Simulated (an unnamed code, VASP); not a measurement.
# Ag in VASP and in the unnamed code

```
Ag
1.0
     1.49243    0.86166    7.29946
    -1.49243    0.86166    7.29946
     0.00000   -1.72331    7.29946
Ag
3
Direct
  0.22228 0.22228 0.22228
  0.77772 0.77772 0.77772
  0.00000 0.00000 0.00000
```

Alike in both runs: task single point; functional PBE; k mesh 10 × 10 × 10; occupations fermi-dirac, width 0.05 eV; no spin polarisation.

```csv
,VASP,unnamed code
version,VASP 6.6.1,unnamed code
potentials or method,"VASP PAW PBE potentials, release 64 (Ag)",unnamed-code PAW
plane-wave cutoff (eV),520,420
valence electrons in the cell,33,57
```

```tsv
	VASP	unnamed code	unnamed code less VASP
gap on the k mesh at the Fermi level (eV)	none	none	-
pressure (GPa)	-3.8	-3.7	+0.07
traceless stress, the component that is largest in VASP (GPa)	-0.35	-0.35	+0.003
```

A gap of «none» marks a metal or a gap that the smearing closes. VASP's potentials hold 33 valence electrons a cell and the unnamed code's 57, so a difference there can come from the potentials and not from the codes.

Cost of the runs:

|  | VASP | unnamed code |
| --- | --- | --- |
| wall time | not given | 6.7 s |
| run on | 1 core | 2 threads |
| processor | Intel Xeon 6975P-C (Granite Rapids) | Arm Neoverse V1 |
| launch command | `mpirun -np 1 vasp_std > vasp.out` | `dft run input.yaml --threads 2 --pin off --max-ram 5120MiB --backend cpu --events-out ev --progress --plain --runs-dir out` |

Each time is that of a single run on a host shared with other jobs, which can slow it. A time includes anything else that the run computed. The unnamed code was a development build. These times show the scale of the cost.
